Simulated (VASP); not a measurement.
Write the native input for VASP 6.6.1 that does the following.

| Item | Value |
| --- | --- |
| Task | single point |
| Functional | PBE |
| Potentials or basis | VASP PAW PBE potentials, release 64 (Si) |
| Cutoff | 520 eV |
| k mesh | 13 × 13 × 13 |
| Occupations | fermi-dirac, width 0.05 eV |
| Spin | no spin polarisation |
| Dipole correction | no |
| Further INCAR settings | ALGO = Normal; EDIFF = 1e-07; NBANDS = 11 |

The structure of Si lies in POSCAR:

```
Si
1.0
    0.0000000000      2.7797586233      2.7797586233
    2.7797586233      0.0000000000      2.7797586233
    2.7797586233      2.7797586233      0.0000000000
Si
2
Direct
    0.0000000000      0.0000000000      0.0000000000
    0.2500000000      0.2500000000      0.2500000000
```

One way to write it, as run:

INCAR

```
PREC = Accurate
ENCUT = 520
EDIFF = 1E-7
ISMEAR = -1
SIGMA = 0.05
LREAL = F
LASPH = T
NELM = 80
ALGO = Normal
ISIF = 2
LWAVE = F
LCHARG = T
GGA = PE
LELF = T
LVHAR = T
NBANDS = 11
```

KPOINTS

```
Automatic mesh
0
Gamma
  13 13 13
```

Potentials or basis: VASP PAW PBE potentials, release 64 (Si).

Command:

```bash
$ cat potpaw_PBE.64/Si/POTCAR > POTCAR
$ mpirun -np 1 vasp_std > vasp.out
```

Results of the run:

| Property | Result |
| --- | --- |
| Pressure | -3.9 GPa |
| Band gap on the k mesh | 0.71 eV (least direct gap 2.43 eV) |

Caveat: the cell stands under tension; an odd mesh through Γ misses points on the zone boundary, where band edges can lie.

Wall time 26 s on 1 thread of Intel(R) Xeon(R) Platinum 8488C (Sapphire Rapids), with other jobs on the host, peak memory 0.17 GiB.
